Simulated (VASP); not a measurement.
Crystal: Zn3Re.

```
Zn Re
1.0
     3.92750    0.00000    0.00000
     0.00000    3.92750    0.00000
     0.00000    0.00000    3.92750
Zn Re
3 1
Cartesian
  0.0000 0.0000 0.0000
  0.0000 1.9638 1.9638
  1.9638 0.0000 1.9638
  1.9638 1.9638 0.0000
```

```yaml
Program: VASP 6.6.1
Task: relaxation of volume and atoms at fixed shape
Functional: LDA
Potentials_or_basis: VASP PAW LDA potentials, release 64 (Zn, Re)
Cutoff: 600 eV
k_mesh: 5 × 5 × 5
Occupations: gaussian, width 0.05 eV
Spin: no spin polarisation
```

At the start: pressure -18.8 GPa; volume 15.15 Å³/atom.

Question: Where does the relaxation end?

Answer: Over 4 steps the energy falls by 131.6 meV/atom and the volume is 13.20 Å³/atom (-12.8 %); space group Pm-3m (No. 221, to 0.1 Å) before and after.

Step by step:
```csv
step,energy change (eV),largest force (eV/Å),pressure (GPa),volume (Å³)
1,0.0000,0.0000,-18.83,60.58
2,0.0883,0.0000,34.49,46.28
3,-0.5260,0.0000,-0.65,52.95
4,-0.5264,0.0000,-0.10,52.80
```

Final structure:
```
Zn Re
1.0
     3.75151    0.00000    0.00000
     0.00000    3.75151    0.00000
     0.00000    0.00000    3.75151
Zn Re
3 1
Cartesian
  0.0000 0.0000 0.0000
  0.0000 1.8758 1.8758
  1.8758 0.0000 1.8758
  1.8758 1.8758 0.0000
```

The LDA cell relaxation behind this (4 atoms in its input) took 48 s of wall time on one MPI rank of Intel Xeon 8481C. Command: `mpirun -np 1 vasp_std > vasp.out`. The host was shared with other jobs.
